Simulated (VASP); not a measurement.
# HfSi2B4 (P1) in VASP: notebook

HfSi2B4 is run at these levels: PBE; tasks: single point.

All numbers are computed with VASP 6.6.1; they aren't measurements. Logs are shortened: lines on timing, memory, paths and dates and some standing lists are left out, and cuts for length are marked.

**1. The cell of the first run**

The typed cell holds 7 atoms: a = 3.039 Å, b = 3.048 Å, c = 9.874 Å, α = 89.74°, β = 89.48°, γ = 60.17°.

**2. Single point, PBE**

INCAR

```
SYSTEM = HfSi2B4
ALGO = Normal ; EDIFF = 1E-6
ENCUT = 500 ; GGA = PE
GGA_COMPAT = .FALSE. ; ISIF = 2
ISMEAR = 0 ; LASPH = .TRUE.
LCHARG = .FALSE. ; LREAL = .FALSE.
LWAVE = .FALSE. ; NBANDS = 24
NELM = 120 ; PREC = Accurate
SIGMA = 0.1
```

KPOINTS

```
k-points
0
G
  6 6 2
  0 0 0
```

POSCAR

```
HfSi2B4
1.0
    3.0391986920      0.0000000000      0.0000000000
    1.5164123355      2.6444256530      0.0000000000
    0.0901575762      0.0006622385      9.8731149746
Hf Si B
1 2 4
Direct
    0.9025823661      0.0372783679      0.9994367898
    0.3041254243      0.2660664356      0.3803339581
    0.1760474495      0.5602621257      0.6215501816
    0.5781841395      0.6994165406      0.8219421246
    0.2455461309      0.3637057091      0.8239140061
    0.2298918114      0.3709766447      0.1750583855
    0.5636226785      0.7022941763      0.1777645542
```

Potentials or basis: VASP PAW PBE potentials, release 64 (Hf_pv, Si, B).

Command:

```bash
> cat potpaw_PBE.64/Hf_pv/POTCAR potpaw_PBE.64/Si/POTCAR potpaw_PBE.64/B/POTCAR > POTCAR
> mpirun -np 1 vasp_std > vasp.out
```

OUTCAR:

```text
SYSTEM = HfSi2B4
   EDIFF = 1E-6
   ENCUT = 500
   GGA = PE
   ISIF = 2
   ISMEAR = 0
   LASPH = .TRUE.
   LREAL = .FALSE.
   NELM = 120
   PREC = Accurate

 ion  position               nearest neighbor table
   1  0.903  0.037  0.999-   5 2.46   5 2.46   6 2.47   6 2.47   6 2.47   4 2.48   4 2.48   5 2.49
                             7 2.49   7 2.49   4 2.49   7 2.49
   2  0.304  0.266  0.380-   6 2.05   7 2.50   3 2.51
   3  0.176  0.560  0.622-   5 2.07   4 2.48   2 2.51   4 2.56
   4  0.578  0.699  0.822-   5 1.76   5 1.76   5 1.76   1 2.48   3 2.48   1 2.48   1 2.49   3 2.56

   5  0.246  0.364  0.824-   4 1.76   4 1.76   4 1.76   3 2.07   1 2.46   1 2.46   1 2.49
   6  0.230  0.371  0.175-   7 1.75   7 1.76   7 1.77   2 2.05   1 2.47   1 2.47   1 2.47
   7  0.564  0.702  0.178-   6 1.75   6 1.76   6 1.77   1 2.49   1 2.49   1 2.49   2 2.50

  LATTYP: Found a triclinic cell.
 ALAT       =     3.0391986920
 B/A-ratio  =     1.0030140975
 C/A-ratio  =     3.2487269282
 COS(alpha) =     0.0046005398
 COS(beta)  =     0.0091312435
 COS(gamma) =     0.4974519960

  Lattice vectors:

 A1 = (   3.0391986920,   0.0000000000,   0.0000000000)
 A2 = (   1.5164123355,   2.6444256530,   0.0000000000)
 A3 = (   0.0901575762,   0.0006622385,   9.8731149746)

Analysis of symmetry for initial positions (statically):
=====================================================================
 Subroutine PRICEL returns:
 Original cell was already a primitive cell.

 Routine SETGRP: Setting up the symmetry group for a
 triclinic supercell.

 Subroutine GETGRP returns: Found  1 space group operations
 (whereof  1 operations were pure point group operations)
 out of a pool of  2 trial point group operations.

The static configuration has the point symmetry C_1 .

Analysis of symmetry for dynamics (positions and initial velocities):
=====================================================================
 Subroutine PRICEL returns:
 Original cell was already a primitive cell.

 Routine SETGRP: Setting up the symmetry group for a
 triclinic supercell.

 Subroutine GETGRP returns: Found  1 space group operations
 (whereof  1 operations were pure point group operations)
 out of a pool of  2 trial point group operations.

The dynamic configuration has the point symmetry C_1 .

 Subroutine INISYM returns: Found  1 space group operations
 (whereof  1 operations are pure point group operations),
 and found     1 'primitive' translations

----------------------------------------------------------------------------------------

                                     Primitive cell

  volume of cell :      79.3496

  direct lattice vectors                    reciprocal lattice vectors
     3.039198692  0.000000000  0.000000000     0.329034098 -0.188680428 -0.002991960
     1.516412336  2.644425653  0.000000000     0.000000000  0.378153948 -0.000025365
     0.090157576  0.000662238  9.873114975     0.000000000  0.000000000  0.101285157

  length of vectors
     3.039198692  3.048359133  9.873526631     0.379305541  0.378153949  0.101285157

  position of ions in fractional coordinates (direct lattice)
     0.902582366  0.037278368  0.999436790
     0.304125424  0.266066436  0.380333958
     0.176047449  0.560262126  0.621550182
     0.578184140  0.699416541  0.821942125
     0.245546131  0.363705709  0.823914006
     0.229891811  0.370976645  0.175058386
     0.563622679  0.702294176  0.177764554

  ion indices of the primitive-cell ions
   primitive index   ion index
                 1           1
                 2           2
                 3           3
                 4           4
                 5           5
                 6           6
                 7           7

----------------------------------------------------------------------------------------

 KPOINTS: k-points

Automatic generation of k-mesh.
 Grid dimensions read from file:
 generate k-points for:    6    6    2

 Generating k-lattice:

  Cartesian coordinates                     Fractional coordinates (reciprocal lattice)
     0.054839016 -0.031446738 -0.000498660     0.166666667  0.000000000  0.000000000
     0.000000000  0.063025658 -0.000004227     0.000000000  0.166666667  0.000000000
     0.000000000  0.000000000  0.050642578     0.000000000  0.000000000  0.500000000

  Length of vectors
     0.063217590  0.063025658  0.050642578

  Shift w.r.t. Gamma in fractional coordinates (k-lattice)
     0.000000000  0.000000000  0.000000000

 Subroutine IBZKPT returns following result:
 ===========================================

 Found     40 irreducible k-points:

 Following reciprocal coordinates:
            Coordinates               Weight
  0.000000  0.000000  0.000000      1.000000
  0.166667  0.000000 -0.000000      2.000000
  0.333333  0.000000 -0.000000      2.000000
  0.500000  0.000000 -0.000000      1.000000
  0.000000  0.166667 -0.000000      2.000000
  0.166667  0.166667 -0.000000      2.000000
[... 16 lines left out ...]
  0.333333  0.000000  0.500000      2.000000
  0.500000  0.000000  0.500000      1.000000
 [... further k-points ...]
   k-points           NKPTS =     40   k-points in BZ     NKDIM =     40   number of bands    NBANDS=     24
   number of dos      NEDOS =    301   number of ions     NIONS =      7
   total plane-waves  NPLWV =  41472
   dimension x,y,z NGX =    24 NGY =   24 NGZ =   72
   dimension x,y,z NGXF=    48 NGYF=   48 NGZF=  144
   ions per type =               1   2   4
   NGX,Y,Z   is equivalent  to a cutoff of  13.13, 13.09, 12.12 a.u.
   NGXF,Y,Z  is equivalent  to a cutoff of  26.26, 26.18, 24.25 a.u.
 SYSTEM =  HfSi2B4
   PREC   = accura    normal or accurate (medium, high low for compatibility)
   ISTART =      0    job   : 0-new  1-cont  2-samecut
   ICHARG =      2    charge: 1-file 2-atom 10-const
   ISPIN  =      1    spin polarized calculation?
   LNONCOLLINEAR =      F non collinear calculations
   LSORBIT =      F    spin-orbit coupling
   LASPH  =      T    aspherical Exc in radial PAW
   ENCUT  =  500.0 eV  36.75 Ry    6.06 a.u.   5.54  5.56 18.00*2*pi/ulx,y,z
   NELM   =    120;   NELMIN=  2; NELMDL= -5     # of ELM steps
   EDIFF  = 0.1E-05   stopping-criterion for ELM
   LREAL  =      F    real-space projection
[... 7 lines left out ...]
   TEBEG  =    0.0;   TEEND  =   0.0 temperature during run
   PSTRESS=    0.0 pullay stress
   NELECT =      30.0000    total number of electrons
   NUPDOWN=      -1.0000    fix difference up-down
   EMIN   =  10.00;   EMAX   =-10.00  energy-range for DOS
   EFERMI =   0.00;   METHOD = LEGACY
   ISMEAR =     0;   SIGMA  =   0.10  broadening in eV -4-tet -1-fermi 0-gaus
   EFERMI_NEDOS =   21; number of points for ismear=-14 and -15
   IALGO  =     38    algorithm
   IMIX   =      4    mixing-type and parameters
     AMIX     =   0.40;   BMIX     =  1.00
     AMIX_MAG =   1.60;   BMIX_MAG =  1.00
  volume/ion in A,a.u.               =      11.34        76.50
  Fermi-wavevector in a.u.,A,eV,Ry     =   1.183769  2.236999 19.065973  1.401309
  Thomas-Fermi vector in A             =   2.319997
   LORBIT       =      0    0 simple, 1 ext, 2 COOP (PROOUT), +10 PAW based schemes
   GGA     = PE    functional components
   LHFCALC =     F    Hartree Fock is set to
   AEXX    =    0.0000 exact exchange contribution
   IVDW    =     0    specifies the selected vdW correction
   LEPSILON=     F    determine dielectric tensor
   LRPA    =     F    only Hartree local field effects (RPA)
 non-spin polarized calculation
 Gauss-broadening in eV      SIGMA  =   0.10
  energy-cutoff  :      500.00
  volume of cell :       79.35
 maximum number of plane-waves:      2056
 NGX is ok and might be reduce to    24

 number of electron      30.0000002 magnetization

 Free energy of the ion-electron system (eV)
  ---------------------------------------------------
  ext. energy  EPLUGINS =         0.00000000
  ---------------------------------------------------
  free energy    TOTEN  =       -48.20832387 eV

  energy without entropy =      -48.19817533  energy(sigma->0) =      -48.20324960

 E-fermi :   7.1776     XC(G=0): -11.4252

 val. band max:        7.1758696445   @ k =   0.3333   0.5000  -0.0000
 cond. band min:       7.1794025454   @ k =   0.5000   0.3333  -0.0000
 fundamental gap:      0.0035329009
 Fermi energy:         7.1775993590

 k-point     1 :       0.0000    0.0000    0.0000
  band No.  band energies     occupation
      1     -23.1544      2.00000
      2     -22.4510      2.00000
      3     -22.4437      2.00000
      4      -6.4495      2.00000
      5      -5.4804      2.00000
      6      -3.7561      2.00000
[... 16 lines left out ...]
     23      13.2914      0.00000
     24      13.4529      0.00000

 k-point     2 :       0.1667    0.0000   -0.0000
  band No.  band energies     occupation
      1     -23.1030      2.00000
      2     -22.7097      2.00000
      3     -22.5070      2.00000
      4      -5.9041      2.00000
      5      -5.0616      2.00000
      6      -3.1463      2.00000
[... 16 lines left out ...]
     23      12.7176      0.00000
     24      14.0388      0.00000

 k-point     3 :       0.3333    0.0000   -0.0000
  band No.  band energies     occupation
      1     -23.2046      2.00000
      2     -22.9984      2.00000
      3     -22.6208      2.00000
      4      -4.3796      2.00000
      5      -3.8871      2.00000
      6      -1.5281      2.00000
[... 16 lines left out ...]
     23      12.5834      0.00000
     24      12.7399      0.00000

 k-point     4 :       0.5000    0.0000   -0.0000
  band No.  band energies     occupation
      1     -23.4376      2.00000
      2     -22.9453      2.00000
      3     -22.6767      2.00000
      4      -2.6994      2.00000
      5      -2.4373      2.00000
      6      -1.6425      2.00000
[... 16 lines left out ...]
     23      12.9048      0.00000
     24      13.8364      0.00000

 k-point     5 :       0.0000    0.1667   -0.0000
  band No.  band energies     occupation
      1     -23.1036      2.00000
      2     -22.7124      2.00000
      3     -22.5001      2.00000
      4      -5.9076      2.00000
      5      -5.0643      2.00000
      6      -3.1464      2.00000
[... 16 lines left out ...]
     23      13.2924      0.00000
     24      13.7435      0.00000

 k-point     6 :       0.1667    0.1667   -0.0000
  band No.  band energies     occupation
      1     -23.1027      2.00000
      2     -22.7103      2.00000
      3     -22.5078      2.00000
      4      -5.9024      2.00000
      5      -5.0583      2.00000
      6      -3.1434      2.00000
[... 16 lines left out ...]
     23      12.6603      0.00000
     24      14.1649      0.00000
[... 379 lines left out ...]
 k-point    21 :       0.0000    0.0000    0.5000
  band No.  band energies     occupation
      1     -23.1544      2.00000
      2     -22.4510      2.00000
      3     -22.4437      2.00000
      4      -6.2702      2.00000
      5      -5.8721      2.00000
      6      -2.7895      2.00000
[... 16 lines left out ...]
     23      13.3118      0.00000
     24      13.4860      0.00000

 k-point    22 :       0.1667    0.0000    0.5000
  band No.  band energies     occupation
      1     -23.1030      2.00000
      2     -22.7097      2.00000
      3     -22.5070      2.00000
      4      -5.7228      2.00000
      5      -5.4097      2.00000
      6      -2.3883      2.00000
[... 16 lines left out ...]
     23      13.1557      0.00000
     24      13.5534      0.00000

 k-point    23 :       0.3333    0.0000    0.5000
  band No.  band energies     occupation
      1     -23.2046      2.00000
      2     -22.9984      2.00000
      3     -22.6208      2.00000
      4      -4.2186      2.00000
      5      -4.1102      2.00000
      6      -1.2496      2.00000
[... 16 lines left out ...]
     23      12.4767      0.00000
     24      13.0364      0.00000

 k-point    24 :       0.5000    0.0000    0.5000
  band No.  band energies     occupation
      1     -23.4376      2.00000
      2     -22.9453      2.00000
      3     -22.6767      2.00000
      4      -2.8239      2.00000
      5      -2.2193      2.00000
      6      -1.6037      2.00000
[... 16 lines left out ...]
     23      13.6495      0.00000
     24      13.9727      0.00000

 [... further k-points ...]

------------------------ aborting loop because EDIFF is reached ----------------------------------------

  FORCE on cell =-STRESS in cart. coord.  units (eV):
  Direction    XX          YY          ZZ          XY          YZ          ZX
  --------------------------------------------------------------------------------------
  -------------------------------------------------------------------------------------
  Total        0.6459967      0.4431711     -0.9298080      0.1240134      0.0851516     -0.2574797
  in kB       13.0435632      8.9482336    -18.7741042      2.5040022      1.7193274     -5.1988706
  external PRESSURE =       1.0725642 kB  Pullay stress =       0.0000000 kB

 VOLUME and BASIS-vectors are now :
 -----------------------------------------------------------------------------
  energy-cutoff  :      500.00
  volume of cell :       79.35
      direct lattice vectors                 reciprocal lattice vectors
     3.039198692  0.000000000  0.000000000     0.329034098 -0.188680428 -0.002991960
     1.516412336  2.644425653  0.000000000     0.000000000  0.378153948 -0.000025365
     0.090157576  0.000662238  9.873114975     0.000000000  0.000000000  0.101285157

 POSITION                                       TOTAL-FORCE (eV/Angst)
 -----------------------------------------------------------------------------------
      2.88976      0.09924      9.86755         0.034947     -0.010297      0.107708
      1.36205      0.70384      3.75508        -0.019103      0.065270      0.160476
      1.44067      1.48198      6.13664        -0.054197     -0.104182     -0.142510
      2.89192      1.85010      8.11513         0.000399      0.020048     -0.152722
      1.37207      0.96234      8.13460        -0.008700      0.032862     -0.046070
      1.27702      0.98114      1.72837        -0.006735     -0.000594      0.014889
      2.79396      1.85728      1.75509         0.053389     -0.003106      0.058231
 -----------------------------------------------------------------------------------
    total drift:                               -0.000012      0.000170      0.000099

  FREE ENERGIE OF THE ION-ELECTRON SYSTEM (eV)
  ---------------------------------------------------
  free  energy   TOTEN  =       -48.2083238693 eV

  energy  without entropy=      -48.1981753295  energy(sigma->0) =      -48.20324960
```

Wall time 2.2 min (1 thread of Intel Xeon 8481C, shared host); peak memory 0.23 GiB.

What came out:

```
Free energy            : -48.2083 eV
Pressure               : 0.1 GPa
Largest force          : 0.185 eV/Å
Band gap on the k mesh : zero (bands 15 and 16 overlap by 3.07 eV)
```

Forces in eV/Å, atoms in the order of the input:
```
Hf   0.035 -0.010  0.108
Si  -0.019  0.065  0.160
Si  -0.054 -0.104 -0.143
B    0.000  0.020 -0.153
B   -0.009  0.033 -0.046
B   -0.007 -0.001  0.015
B    0.053 -0.003  0.058
```

Caveat: the k points lie up to 0.40 Å⁻¹ apart, too coarse for converged energies and pressures of a metal; spin-orbit coupling is left out, which moves the levels of the heavy elements.

**3. Single point, PBE**

This run uses another cell than the first one, of 11.29 Å³/atom.

INCAR

```
SYSTEM = HfSi2B4
PREC = Accurate ; ENCUT = 500
EDIFF = 1E-6 ; ISMEAR = 0
SIGMA = 0.1 ; LREAL = .False.
LASPH = .True. ; NELM = 120
ALGO = Normal ; ISIF = 2
LWAVE = .False. ; LCHARG = .False.
GGA = PE ; NBANDS = 24
GGA_COMPAT = .False.
```

KPOINTS

```
regular mesh
0
Gamma
  6 6 2
  0 0 0
```

POSCAR

```
HfSi2B4
1.0
    3.0462262225      0.0021368875     -0.0147365601
    1.5217780505      2.6541601348      0.0039576495
    0.0424934493      0.0429561122      9.7755229799
Hf Si B
1 2 4
Direct
    0.9055454772      0.0380213054      0.9998696259
    0.3087012015      0.2577665680      0.3836876438
    0.1599418000      0.5613669005      0.6183444331
    0.5695771452      0.7080909915      0.8187433543
    0.2374476340      0.3715670080      0.8225023323
    0.2422456148      0.3658911612      0.1767550738
    0.5765411276      0.6972960654      0.1800975367
```

Potentials or basis: VASP PAW PBE potentials, release 64 (Hf_pv, Si, B).

Command:

```bash
> cat potpaw_PBE.64/Hf_pv/POTCAR potpaw_PBE.64/Si/POTCAR potpaw_PBE.64/B/POTCAR > POTCAR
> mpirun -np 1 vasp_std > vasp.out
```

Run time: 37 s. Hardware: 1 thread of Intel Xeon 8481C, shared host; peak memory 0.23 GiB.

It converged, with:

| Property | Result |
| --- | --- |
| Free energy | -48.2264 eV |
| Pressure | -0.2 GPa |
| Largest force | 0.038 eV/Å |
| Band gap on the k mesh | zero (bands 15 and 16 overlap by 2.99 eV) |

Forces in eV/Å, atoms in the order of the input:
```
Hf   0.003  0.008  0.005
Si  -0.012 -0.018 -0.015
Si  -0.027  0.009  0.026
B    0.016 -0.005  0.010
B    0.025 -0.003  0.002
B   -0.009  0.022 -0.001
B    0.004 -0.012 -0.026
```

Stress tensor (GPa, compression positive):
```
-0.15  0.02 -0.07
 0.02 -0.39  0.14
-0.07  0.14 -0.13
```

Levels at points of the mesh, in eV from the Fermi level:
```tsv
k point	band 13	band 14	band 15	band 16	band 17	band 18
(0.00, 0.00, 0.00)	-0.33	-0.30	2.34	2.38	3.27	3.30
(0.50, 0.00, 0.00)	-2.74	-2.35	-2.10	0.87	1.23	2.65
(0.00, 0.50, 0.00)	-2.71	-2.53	-2.18	0.87	1.33	2.90
(0.50, 0.50, 0.00)	-2.74	-2.40	-2.01	0.86	1.20	2.64
(0.00, 0.00, 0.50)	-0.33	0.50	2.34	2.38	3.25	3.33
(0.50, 0.00, 0.50)	-3.17	-2.59	-1.44	0.93	1.40	2.22
(0.00, 0.50, 0.50)	-3.12	-2.70	-1.45	0.84	1.48	2.58
(0.50, 0.50, 0.50)	-3.06	-2.56	-1.48	0.86	1.38	2.23
```

Caveat: the k points lie up to 0.40 Å⁻¹ apart, too coarse for converged energies and pressures of a metal; spin-orbit coupling is left out, which moves the levels of the heavy elements.

The gap in the log of VASP goes by the Fermi energy; the results here count the filled bands.